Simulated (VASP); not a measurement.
A run of VASP 6.6.1:

INCAR

```
ALGO     = Normal         # electronic algorithm
EDIFF    = 1E-6           # SCF threshold, eV
EDIFFG   = -0.002         # ionic threshold
ENCUT    = 600            # plane-wave cutoff, eV
IBRION   = 2              # ionic algorithm
ISIF     = 3              # what is computed and relaxed
ISMEAR   = -1             # smearing method
LASPH    = T              # aspherical terms in the spheres
LCHARG   = F              # write CHGCAR
LREAL    = F              # projectors in reciprocal space
LWAVE    = F              # write WAVECAR
NELM     = 60             # most SCF steps
NSW      = 100            # ionic steps
PREC     = Accurate       # precision mode
SIGMA    = 0.08           # smearing width, eV
```

KPOINTS

```
k-points
0
Gamma
  14 14 14
```

The input POSCAR:

```
CdTe
1.0
    0.0000000000      3.2050000000      3.2050000000
    3.2050000000      0.0000000000      3.2050000000
    3.2050000000      3.2050000000      0.0000000000
Cd Te
1 1
Direct
    0.0000000000      0.0000000000      0.0000000000
    0.7500000000      0.7500000000      0.7500000000
```

Potentials or basis: VASP PAW LDA potentials, release 64 (Cd, Te).

The run is started by

```bash
$ cat potpaw_LDA.64/Cd/POTCAR potpaw_LDA.64/Te/POTCAR > POTCAR
$ mpirun -np 1 vasp_std > vasp.out
```

Hardware: 1 thread of Intel(R) Xeon(R) 6975P-C (Granite Rapids), on a shared host.

Task: How long does it take, and how much memory?

Result: Wall time 65 s on 1 thread of Intel(R) Xeon(R) 6975P-C (Granite Rapids), on a shared host, peak memory 0.27 GiB. Counts: scf iterations 23, k points 104, ion steps 3.
